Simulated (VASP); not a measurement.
Input of a VASP 6.6.1 run:

The input INCAR:

```
SYSTEM = FeO
PREC = Accurate
ENCUT = 520
EDIFF = 1E-6
ISMEAR = -1
SIGMA = 0.03
LREAL = .FALSE.
LASPH = .TRUE.
NELM = 150
ALGO = Normal
ISIF = 2
LWAVE = .FALSE.
LCHARG = .TRUE.
ISPIN = 2
MAGMOM = 4 4 0 0
LORBIT = 11
LMAXMIX = 4
GGA = PE
LELF = .TRUE.
LVHAR = .TRUE.
NBANDS = 26
ISYM = 0
```

File KPOINTS:

```
Automatic mesh
0
G
  9 6 8
  0 0 0
```

File POSCAR:

```
FeO
1.0
    0.0000000000     -2.1630000000     -2.1630000000
   -4.3260000000     -2.1630000000     -2.1630000000
    0.0000000000      2.1630000000     -2.1630000000
Fe O
2 2
Direct
    0.0000000000      0.0000000000      0.0000000000
    0.0000000000      0.5000000000      0.5000000000
    0.5000000000      0.0000000000      0.5000000000
    0.5000000000      0.5000000000      0.0000000000
```

Potentials or basis: VASP PAW PBE potentials, release 64 (Fe, O).

Run with:

```bash
$ cat potpaw_PBE.64/Fe/POTCAR potpaw_PBE.64/O/POTCAR > POTCAR
$ mpirun -np 1 vasp_std > vasp.out
```

Task: Estimate the site moments.

Result: Fe +3.62; O +0.30 μB.

Task: What does it give for the net moment?

Result: 8.00 μB per cell.

Task: What does it give for the band gap on the k mesh?

Result: Zero (filled and empty bands overlap).

Task: Estimate the pressure.

Result: -2.1 GPa.

Stress tensor (GPa, compression positive):
```
-2.24 -0.02 -0.02
-0.02 -2.05  0.18
-0.02  0.18 -2.06
```

Caveat: semilocal functionals often make such compounds metallic where correlation or magnetic order opens a gap, which also shifts bond lengths. With open d or f shells a metallic result of PBE can be an artefact of self-interaction; +U or a hybrid may open a gap.

Run time: the PBE single point behind this (4 atoms in its input) took 2.6 min on one MPI rank of Intel Xeon 6975P-C (Granite Rapids). The host was shared with other jobs, which can slow a run.
